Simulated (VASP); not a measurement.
Set up this calculation in VASP 6.6.1, as the native input.

```
Task                   : single point
Functional             : r2SCAN
Potentials or basis    : VASP PAW PBE potentials, release 64 (Ba_sv, Ti_sv, O)
Cutoff                 : 520 eV
k mesh                 : 6 × 6 × 6
Occupations            : gaussian, width 0.01 eV
Spin                   : no spin polarisation
Dipole correction      : no
Further INCAR settings : ALGO = Normal; EDIFF = 1e-07; NBANDS = 28
```

Crystal: BaTiO3.

```
Ba Ti O
1.0
     3.88251    0.00000    0.00000
     0.00000    2.79941    2.81554
     0.00000   -2.79941    2.81554
Ba Ti O
1 1 3
Direct
  0.00000 0.00841 0.00841
  0.50000 0.52396 0.52396
  0.00000 0.49039 0.49039
  0.50000 0.49397 0.98015
  0.50000 0.98015 0.49397
```

One way to write it, as run:

POSCAR

```
BaTiO3
1.0
    3.8825056752      0.0000000000      0.0000000000
    0.0000000000      2.7994085028      2.8155370493
    0.0000000000     -2.7994085028      2.8155370493
Ba Ti O
1 1 3
Direct
    0.0000000000      0.0084123025      0.0084123025
    0.5000000000      0.5239607255      0.5239607255
    0.0000000000      0.4903884368      0.4903884368
    0.5000000000      0.4939726215      0.9801459137
    0.5000000000      0.9801459137      0.4939726215
```

INCAR.step1

```
  ALGO = Normal
  EDIFF = 1E-4
  ENCUT = 520
  GGA = PE
  ISMEAR = 0
  LASPH = T
  LCHARG = F
  LREAL = F
  LWAVE = T
  NBANDS = 28
  NELM = 60
  PREC = Accurate
  SIGMA = 0.01
```

INCAR.step2

```
  ALGO = Normal
  EDIFF = 1E-7
  ENCUT = 520
  ISIF = 2
  ISMEAR = 0
  ISTART = 1
  LASPH = T
  LCHARG = F
  LMIXTAU = T
  LREAL = F
  LWAVE = F
  METAGGA = R2SCAN
  NBANDS = 28
  NELM = 60
  PREC = Accurate
  SIGMA = 0.01
```

KPOINTS

```
k-points
0
Gamma
  6 6 6
```

Potentials or basis: VASP PAW PBE potentials, release 64 (Ba_sv, Ti_sv, O).

Run with:

```console
$ cat potpaw_PBE.64/Ba_sv/POTCAR potpaw_PBE.64/Ti_sv/POTCAR potpaw_PBE.64/O/POTCAR > POTCAR
$ cp INCAR.step1 INCAR
$ mpirun -np 1 vasp_std > vasp.out
$ cp INCAR.step2 INCAR
$ mpirun -np 1 vasp_std > vasp.out
```

Results of the run:

```
Pressure               : 14.7 GPa
Largest force          : 0.912 eV/Å
Band gap on the k mesh : 2.81 eV (least direct gap 3.24 eV)
```

Caveat: the cell stands under pressure; the PAW data sets were made with another functional, which shifts forces and pressure a little; spin-orbit coupling is left out, which moves the levels of the heavy elements.

It took 2.8 min on 1 thread of Intel(R) Xeon(R) 6975P-C (Granite Rapids), on a shared host, peak memory 0.23 GiB.
